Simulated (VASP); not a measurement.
Input of a VASP 6.6.1 run:

Contents of INCAR:

```
PREC = Accurate
ENCUT = 500
EDIFF = 1E-6
ISMEAR = 0
SIGMA = 0.1
LREAL = F
LASPH = T
NELM = 120
ALGO = Normal
ISIF = 2
LWAVE = F
LCHARG = F
GGA = PS
ISYM = 0
NBANDS = 8
GGA_COMPAT = F
```

File KPOINTS:

```
Automatic mesh
0
Gamma
  12 12 15
```

Contents of POSCAR:

```
Al
1.0
    2.8679136055      0.0000000000      0.0000000000
   -1.4339568027      2.4836860382      0.0000000000
    1.4339568027      0.8278953461      2.2907761460
Al
1
Direct
    0.0000000000      0.0000000000      0.0000000000
```

Potentials or basis: VASP PAW PBE potentials, release 64 (Al).

Launch:

```console
$ cat potpaw_PBE.64/Al/POTCAR > POTCAR
$ mpirun -np 1 vasp_std > vasp.out
```

**Question.** What does it give for the pressure?

**Answer.** -0.5 GPa.

**Question.** Estimate the band gap on the k mesh.

**Answer.** Zero (an odd number of electrons rules out a gap without spin polarisation).

Stress tensor (GPa, compression positive):
```
-0.60  0.11 -0.27
 0.11 -0.73 -0.16
-0.27 -0.16 -0.28
```

Caveat: the PAW data sets were made with another functional, which shifts forces and pressure a little.

Time and hardware: the PBEsol single point behind this took 40 s on one MPI rank of Intel Xeon Platinum 8488C (Sapphire Rapids). The host was shared with other jobs.
